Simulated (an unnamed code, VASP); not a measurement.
## MgO in VASP and in the unnamed code

```
Mg O
1.0
     0.00000    2.10113    2.06785
     2.10113    0.00000    2.06785
     2.10113    2.10113    0.00000
Mg O
1 1
Direct
  0.00000 0.00000 0.00000
  0.50000 0.50000 0.50000
```

Change from the starting cell: strained cell.

Alike in both runs: task relaxation of the atoms; functional LDA; k mesh 8 × 8 × 8; occupations gaussian, width 0.02 eV; no spin polarisation.

```csv
,VASP,unnamed code
version,VASP 6.6.1,unnamed code
potentials or method,"VASP PAW LDA potentials, release 64 (Mg, O)","scalar-relativistic, plane waves, PAW"
plane-wave cutoff (eV),520,420
valence electrons in the cell,8,16
```

```csv
,VASP,unnamed code,unnamed code less VASP
"gap on the k mesh at the Fermi level, each at its own relaxed structure (eV)",4.87,4.87,+0.005
```

The unnamed code warns that its potentials were made for another functional, while VASP's fit it. LDA's correlation is that of Perdew and Zunger in VASP and of Perdew and Wang (1992) in the unnamed code. VASP's potentials hold 8 valence electrons a cell and the unnamed code's 16, so a difference there can come from the potentials and not from the codes. The unnamed code's warnings: stress scf threshold loose.

Noted on VASP's run: the relaxation stopped at its first step, so nothing moved.

Run times:

|  | VASP | unnamed code |
| --- | --- | --- |
| wall time | not given | 0.49 s |
| run on | 1 core | 4 threads |
| processor | Intel Xeon 8481C | Arm Neoverse V1 |
| launch command | `mpirun -np 1 vasp_std > vasp.out` | `dft run input.yaml --threads 4 --pin off --max-ram 10240MiB --backend cpu --events-out ev --progress --plain --runs-dir out` |

Each run was timed once on a host shared with other jobs, which can slow it. The unnamed code's time covers its whole relaxation. The unnamed code was a development build.
